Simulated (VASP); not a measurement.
# OsBr2 in VASP: settings compared

The runs below take OsBr2 through single point, with PBE, r2SCAN.

Program: VASP 6.6.1. These are calculated values, not measurements. Logs are shortened: lines on timing, memory, paths and dates and some standing lists are left out, and cuts for length are marked.

### Step 1. The cell of the first run

The cell holds a slab with vacuum, 3 atoms: a = 3.794 Å, b = 3.794 Å, c = 30.151 Å, α = 90.00°, β = 90.00°, γ = 120.00°.

### Step 2. Single point, PBE

Contents of INCAR:

```
PREC = Accurate
ENCUT = 520
EDIFF = 1E-6
ISMEAR = 0
SIGMA = 0.01
LREAL = F
LASPH = T
NELM = 80
ALGO = Normal
ISIF = 2
LWAVE = F
LCHARG = F
LDIPOL = T
IDIPOL = 3
DIPOL = 0.5 0.5 0.299
GGA = PE
NBANDS = 18
```

Contents of KPOINTS:

```
Automatic mesh
0
Gamma
  12 12 1
```

Contents of POSCAR:

```
OsBr2
1.0
    3.7935399298      0.0000000000      0.0000000000
   -1.8967699649      3.2853019495      0.0000000000
    0.0000000000      0.0000000000     30.1507204936
Os Br
1 2
Direct
    0.0000000000      0.0000000000      0.2985003294
    0.3333333333      0.6666666667      0.3410729779
    0.6666666667      0.3333333333      0.2559276810
```

Potentials or basis: VASP PAW PBE potentials, release 64 (Os, Br).

Run with:

```sh
$ cat potpaw_PBE.64/Os/POTCAR potpaw_PBE.64/Br/POTCAR > POTCAR
$ mpirun -np 1 vasp_std > vasp.out
```

OUTCAR:

```text
PREC = Accurate
   ENCUT = 520
   EDIFF = 1E-6
   ISMEAR = 0
   LREAL = F
   LASPH = T
   NELM = 80
   ISIF = 2
   GGA = PE

 ion  position               nearest neighbor table
   1  0.000  0.000  0.299-   3 2.54   3 2.54   3 2.54   2 2.54   2 2.54   2 2.54
   2  0.333  0.667  0.341-   1 2.54   1 2.54   1 2.54
   3  0.667  0.333  0.256-   1 2.54   1 2.54   1 2.54

  LATTYP: Found a hexagonal cell.
 ALAT       =     3.7935399298
 C/A-ratio  =     7.9479117267

  Lattice vectors:

 A1 = (   3.7935399298,   0.0000000000,   0.0000000000)
 A2 = (  -1.8967699649,   3.2853019495,   0.0000000000)
 A3 = (   0.0000000000,   0.0000000000,  30.1507204936)

Analysis of symmetry for initial positions (statically):
=====================================================================
 Subroutine PRICEL returns:
 Original cell was already a primitive cell.

 Routine SETGRP: Setting up the symmetry group for a
 hexagonal supercell.

 Subroutine GETGRP returns: Found 12 space group operations
 (whereof  6 operations were pure point group operations)
 out of a pool of 24 trial point group operations.

The static configuration has the point symmetry C_3v.
 The point group associated with its full space group is D_3d.

Analysis of symmetry for dynamics (positions and initial velocities):
=====================================================================
 Subroutine PRICEL returns:
 Original cell was already a primitive cell.

 Routine SETGRP: Setting up the symmetry group for a
 hexagonal supercell.

 Subroutine GETGRP returns: Found 12 space group operations
 (whereof  6 operations were pure point group operations)
 out of a pool of 24 trial point group operations.

The dynamic configuration has the point symmetry C_3v.
 The point group associated with its full space group is D_3d.

 Subroutine INISYM returns: Found 12 space group operations
 (whereof  6 operations are pure point group operations),
 and found     1 'primitive' translations

----------------------------------------------------------------------------------------

                                     Primitive cell

  volume of cell :     375.7661

  direct lattice vectors                    reciprocal lattice vectors
     3.793539930  0.000000000  0.000000000     0.263606030  0.152193012  0.000000000
    -1.896769965  3.285301949  0.000000000     0.000000000  0.304386025  0.000000000
     0.000000000  0.000000000 30.150720494     0.000000000  0.000000000  0.033166703

  length of vectors
     3.793539930  3.793539930 30.150720494     0.304386025  0.304386025  0.033166703

  position of ions in fractional coordinates (direct lattice)
     0.000000000  0.000000000  0.298500329
     0.333333333  0.666666667  0.341072978
     0.666666667  0.333333333  0.255927681

  ion indices of the primitive-cell ions
   primitive index   ion index
                 1           1
                 2           2
                 3           3

----------------------------------------------------------------------------------------

 KPOINTS: Automatic mesh

Automatic generation of k-mesh.
 Grid dimensions read from file:
 generate k-points for:   12   12    1

 Generating k-lattice:

  Cartesian coordinates                     Fractional coordinates (reciprocal lattice)
     0.021967169  0.012682751  0.000000000     0.083333333  0.000000000  0.000000000
     0.000000000  0.025365502  0.000000000     0.000000000  0.083333333  0.000000000
     0.000000000  0.000000000  0.033166703     0.000000000  0.000000000  1.000000000

  Length of vectors
     0.025365502  0.025365502  0.033166703

  Shift w.r.t. Gamma in fractional coordinates (k-lattice)
     0.000000000  0.000000000  0.000000000

 Subroutine IBZKPT returns following result:
 ===========================================

 Found     19 irreducible k-points:

 Following reciprocal coordinates:
            Coordinates               Weight
  0.000000  0.000000  0.000000      1.000000
  0.083333  0.000000  0.000000      6.000000
  0.166667 -0.000000  0.000000      6.000000
  0.250000  0.000000  0.000000      6.000000
  0.333333  0.000000  0.000000      6.000000
  0.416667  0.000000  0.000000      6.000000
[... 11 lines left out ...]
  0.333333  0.250000  0.000000     12.000000
  0.333333  0.333333  0.000000      2.000000
   k-points           NKPTS =     19   k-points in BZ     NKDIM =     19   number of bands    NBANDS=     18
   number of dos      NEDOS =    301   number of ions     NIONS =      3
   total plane-waves  NPLWV = 175616
   dimension x,y,z NGX =    28 NGY =   28 NGZ =  224
   dimension x,y,z NGXF=    56 NGYF=   56 NGZF=  448
   ions per type =               1   2
   NGX,Y,Z   is equivalent  to a cutoff of  12.27, 12.27, 12.35 a.u.
   NGXF,Y,Z  is equivalent  to a cutoff of  24.54, 24.54, 24.70 a.u.
 SYSTEM =  unknown system
   PREC   = accura    normal or accurate (medium, high low for compatibility)
   ISTART =      0    job   : 0-new  1-cont  2-samecut
   ICHARG =      2    charge: 1-file 2-atom 10-const
   ISPIN  =      1    spin polarized calculation?
   LNONCOLLINEAR =      F non collinear calculations
   LSORBIT =      F    spin-orbit coupling
   LASPH  =      T    aspherical Exc in radial PAW
   ENCUT  =  520.0 eV  38.22 Ry    6.18 a.u.   7.05  7.05 56.06*2*pi/ulx,y,z
   NELM   =     80;   NELMIN=  2; NELMDL= -5     # of ELM steps
   EDIFF  = 0.1E-05   stopping-criterion for ELM
   LREAL  =      F    real-space projection
   EDIFFG = 0.1E-04   stopping-criterion for IOM
   NSW    =      0    number of steps for IOM
   IBRION =     -1    ionic relax: 0-MD 1-quasi-New 2-CG
   NFREE  =      0    steps in history (QN), initial steepest desc. (CG)
   ISIF   =      2    stress and relaxation
   ISYM   =      2    0-nonsym 1-usesym 2-fastsym
   POTIM  = 0.5000    time-step for ionic-motion
   TEBEG  =    0.0;   TEEND  =   0.0 temperature during run
   PSTRESS=    0.0 pullay stress
   NELECT =      22.0000    total number of electrons
   NUPDOWN=      -1.0000    fix difference up-down
   EMIN   =  10.00;   EMAX   =-10.00  energy-range for DOS
   EFERMI =   0.00;   METHOD = LEGACY
   ISMEAR =     0;   SIGMA  =   0.01  broadening in eV -4-tet -1-fermi 0-gaus
   EFERMI_NEDOS =   21; number of points for ismear=-14 and -15
   IALGO  =     38    algorithm
   IMIX   =      4    mixing-type and parameters
     AMIX     =   0.40;   BMIX     =  1.00
     AMIX_MAG =   1.60;   BMIX_MAG =  1.00
  volume/ion in A,a.u.               =     125.26       845.27
  Fermi-wavevector in a.u.,A,eV,Ry     =   0.635687  1.201274  5.498083  0.404098
  Thomas-Fermi vector in A             =   1.700104
   LORBIT       =      0    0 simple, 1 ext, 2 COOP (PROOUT), +10 PAW based schemes
   GGA     = PE    functional components
   LHFCALC =     F    Hartree Fock is set to
   AEXX    =    0.0000 exact exchange contribution
   IVDW    =     0    specifies the selected vdW correction
   LEPSILON=     F    determine dielectric tensor
   LRPA    =     F    only Hartree local field effects (RPA)
 non-spin polarized calculation
 Gauss-broadening in eV      SIGMA  =   0.01
  energy-cutoff  :      520.00
  volume of cell :      375.77
 maximum number of plane-waves:     10159
   NGX = 15   NGY = 15   NGZ =113

 dipolmoment           0.000000      0.000000     -0.000001 electrons x Angstroem

 number of electron      22.0000003 magnetization

 dipolmoment           0.000000      0.000000      0.000006 electrons x Angstroem

 Free energy of the ion-electron system (eV)
  ---------------------------------------------------
  ext. energy  EPLUGINS =         0.00000000
  ---------------------------------------------------
  free energy    TOTEN  =       -13.45564453 eV

  energy without entropy =      -13.45564453  energy(sigma->0) =      -13.45564453

 E-fermi :  -2.6173     XC(G=0):  -2.1749

 val. band max:       -2.6915764543   @ k =   0.2500   0.0000   0.0000
 cond. band min:      -1.4793834058   @ k =   0.2500   0.0000   0.0000
 fundamental gap:      1.2121930485
 Fermi energy:        -2.6172975920

 k-point     1 :       0.0000    0.0000    0.0000
  band No.  band energies     occupation
      1     -20.1516      2.00000
      2     -19.0151      2.00000
      3      -9.2684      2.00000
      4      -8.6162      2.00000
      5      -8.6162      2.00000
      6      -6.1284      2.00000
[... 10 lines left out ...]
     17       1.5812      0.00000
     18       1.9469      0.00000

 k-point     2 :       0.0833    0.0000    0.0000
  band No.  band energies     occupation
      1     -20.1026      2.00000
      2     -19.0208      2.00000
      3      -9.2170      2.00000
      4      -8.6860      2.00000
      5      -8.5794      2.00000
      6      -6.3409      2.00000
[... 10 lines left out ...]
     17       1.7856      0.00000
     18       2.0476      0.00000

 k-point     3 :       0.1667   -0.0000    0.0000
  band No.  band energies     occupation
      1     -19.9643      2.00000
      2     -19.0372      2.00000
      3      -9.1028      2.00000
      4      -8.8220      2.00000
      5      -8.4781      2.00000
      6      -7.1356      2.00000
[... 10 lines left out ...]
     17       2.2568      0.00000
     18       2.3385      0.00000

 k-point     4 :       0.2500    0.0000    0.0000
  band No.  band energies     occupation
      1     -19.7630      2.00000
      2     -19.0624      2.00000
      3      -9.1665      2.00000
      4      -8.8570      2.00000
      5      -8.3399      2.00000
      6      -7.7165      2.00000
[... 10 lines left out ...]
     17       2.4905      0.00000
     18       2.7976      0.00000

 k-point     5 :       0.3333    0.0000    0.0000
  band No.  band energies     occupation
      1     -19.5413      2.00000
      2     -19.0949      2.00000
      3      -9.5670      2.00000
      4      -8.7832      2.00000
      5      -8.2085      2.00000
      6      -7.7584      2.00000
[... 10 lines left out ...]
     17       3.0810      0.00000
     18       3.2514      0.00000

 k-point     6 :       0.4167    0.0000    0.0000
  band No.  band energies     occupation
      1     -19.3504      2.00000
      2     -19.1374      2.00000
      3      -9.9688      2.00000
      4      -8.6530      2.00000
      5      -8.1258      2.00000
      6      -7.5851      2.00000
[... 10 lines left out ...]
     17       3.6632      0.00000
     18       4.0712      0.00000

 k-point     7 :       0.5000    0.0000    0.0000
  band No.  band energies     occupation
      1     -19.2457      2.00000
      2     -19.1854      2.00000
      3     -10.1245      2.00000
      4      -8.5711      2.00000
      5      -8.1011      2.00000
      6      -7.5220      2.00000
[... 10 lines left out ...]
     17       4.2476      0.00000
     18       4.6662      0.00000

 k-point     8 :       0.0833    0.0833    0.0000
  band No.  band energies     occupation
      1     -20.0089      2.00000
      2     -19.0318      2.00000
      3      -9.1302      2.00000
      4      -8.7834      2.00000
      5      -8.5169      2.00000
      6      -6.8870      2.00000
[... 10 lines left out ...]
     17       2.2233      0.00000
     18       2.2386      0.00000
[... 124 lines left out ...]
     17       3.4737      0.00000
     18       3.6334      0.00000

 k-point    15 :       0.3333    0.1667    0.0000
  band No.  band energies     occupation
      1     -19.2965      2.00000
      2     -19.1356      2.00000
      3      -9.7661      2.00000
      4      -8.7917      2.00000
      5      -8.2169      2.00000
      6      -7.6828      2.00000
[... 10 lines left out ...]
     17       4.0512      0.00000
     18       4.3576      0.00000

 k-point    16 :       0.4167    0.1667    0.0000
  band No.  band energies     occupation
      1     -19.2016      2.00000
      2     -19.1804      2.00000
      3      -9.8905      2.00000
      4      -8.7660      2.00000
      5      -8.1072      2.00000
      6      -7.8114      2.00000
[... 10 lines left out ...]
     17       4.2131      0.00000
     18       4.4853      0.00000

 k-point    17 :       0.2500    0.2500    0.0000
  band No.  band energies     occupation
      1     -19.3074      2.00000
      2     -19.1249      2.00000
      3      -9.5686      2.00000
      4      -8.8617      2.00000
      5      -8.4587      2.00000
      6      -7.5941      2.00000
[... 10 lines left out ...]
     17       4.2427      0.00000
     18       4.3540      0.00000

 k-point    18 :       0.3333    0.2500    0.0000
  band No.  band energies     occupation
      1     -19.2022      2.00000
      2     -19.1511      2.00000
      3      -9.6387      2.00000
      4      -8.8515      2.00000
      5      -8.6080      2.00000
      6      -7.5796      2.00000
[... 10 lines left out ...]
     17       4.4254      0.00000
     18       4.9363      0.00000

 k-point    19 :       0.3333    0.3333    0.0000
  band No.  band energies     occupation
      1     -19.1619      2.00000
      2     -19.1619      2.00000
      3      -9.4985      2.00000
      4      -8.8791      2.00000
      5      -8.8791      2.00000
      6      -7.3212      2.00000
[... 10 lines left out ...]
     17       4.3533      0.00000
     18       4.7290      0.00000

------------------------ aborting loop because EDIFF is reached ----------------------------------------

 vacuum level on the upper side and lower side of the slab       (xc-potential included)        -0.007        -0.007

  FORCE on cell =-STRESS in cart. coord.  units (eV):
  Direction    XX          YY          ZZ          XY          YZ          ZX
  --------------------------------------------------------------------------------------
  -------------------------------------------------------------------------------------
  Total        0.7371374      0.7371374     -0.0621077      0.0000000      0.0000000      0.0000000
  in kB        3.1429784      3.1429784     -0.2648126      0.0000000      0.0000000      0.0000000
  external PRESSURE =       2.0070480 kB  Pullay stress =       0.0000000 kB

 VOLUME and BASIS-vectors are now :
 -----------------------------------------------------------------------------
  energy-cutoff  :      520.00
  volume of cell :      375.77
      direct lattice vectors                 reciprocal lattice vectors
     3.793539930  0.000000000  0.000000000     0.263606030  0.152193012  0.000000000
    -1.896769965  3.285301949  0.000000000     0.000000000  0.304386025  0.000000000
     0.000000000  0.000000000 30.150720494     0.000000000  0.000000000  0.033166703

 POSITION                                       TOTAL-FORCE (eV/Angst)
 -----------------------------------------------------------------------------------
      0.00000      0.00000      9.00000         0.000000      0.000000     -0.000000
     -0.00000      2.19020     10.28360         0.000000     -0.000000     -0.018496
      1.89677      1.09510      7.71640        -0.000000      0.000000      0.018496
 -----------------------------------------------------------------------------------
    total drift:                                0.000000      0.000000      0.000080

  FREE ENERGIE OF THE ION-ELECTRON SYSTEM (eV)
  ---------------------------------------------------
  free  energy   TOTEN  =       -13.4556445348 eV

  energy  without entropy=      -13.4556445348  energy(sigma->0) =      -13.45564453

 vacuum level on the upper side and lower side of the slab         1.608         1.608
```

Wall time 4.2 min (1 thread of Intel Xeon 8259CL, shared host); peak memory 0.51 GiB.

Results:

| Quantity | Value |
| --- | --- |
| Free energy | -13.4556 eV |
| Largest force | 0.018 eV/Å |
| Band gap on the k mesh | 1.21 eV |

Forces on the atoms (eV/Å):
```
Os   0.000  0.000  0.000
Br   0.000  0.000 -0.018
Br   0.000  0.000  0.018
```

Caveat: spin-orbit coupling is left out, which moves the levels of the heavy elements.

### Step 3. Single point, r2SCAN

POSCAR is that of step 2.

Contents of INCAR.step1:

```
SYSTEM = OsBr2
PREC = Accurate
ENCUT = 520
ISMEAR = 0
SIGMA = 0.01
LREAL = .False.
LASPH = .True.
NELM = 60
LDIPOL = .True.
IDIPOL = 3
DIPOL = 0.5 0.5 0.299
NBANDS = 18
GGA = PE
ALGO = Normal
EDIFF = 1E-4
LWAVE = .True.
LCHARG = .False.
```

Contents of INCAR.step2:

```
SYSTEM = OsBr2
PREC = Accurate
ENCUT = 520
EDIFF = 1E-7
ISMEAR = 0
SIGMA = 0.01
LREAL = .False.
LASPH = .True.
NELM = 60
ALGO = Normal
ISIF = 2
LWAVE = .False.
LCHARG = .True.
LDIPOL = .True.
IDIPOL = 3
DIPOL = 0.5 0.5 0.299
METAGGA = R2SCAN
LMIXTAU = .True.
LELF = .True.
LVHAR = .True.
LVACPOTAV = .True.
NBANDS = 18
ISTART = 1
```

Contents of KPOINTS:

```
regular mesh
0
Gamma
  12 12 1
  0 0 0
```

Potentials or basis: VASP PAW PBE potentials, release 64 (Os, Br).

Run with:

```sh
$ cat potpaw_PBE.64/Os/POTCAR potpaw_PBE.64/Br/POTCAR > POTCAR
$ cp INCAR.step1 INCAR
$ mpirun -np 1 vasp_std > vasp.out
$ cp INCAR.step2 INCAR
$ mpirun -np 1 vasp_std > vasp.out
```

It took 36 min on 1 thread of Intel Xeon 8259CL, shared host; peak memory 0.59 GiB.

The run converged. Its results:

```
Free energy                            : -78.7814 eV
Largest force                          : 0.058 eV/Å
Band gap on the k mesh                 : 1.66 eV
Ionisation potential of the upper face : 4.64 eV
```

Forces in eV/Å, atoms in the order of the input:
```
Os   0.000  0.000  0.000
Br   0.000  0.000  0.058
Br   0.000  0.000 -0.058
```

Levels at points of the mesh, in eV from the valence-band top:
```csv
k point,band 9,band 10,band 11,band 12,band 13,band 14
"(0.00, 0.00, 0.00)",-1.35,-1.35,-0.40,2.58,2.58,3.49
"(0.50, 0.00, 0.00)",-1.30,-0.55,-0.55,2.56,2.61,4.51
```

Caveat: the PAW data sets were made with another functional, which shifts forces and pressure a little; spin-orbit coupling is left out, which moves the levels of the heavy elements.
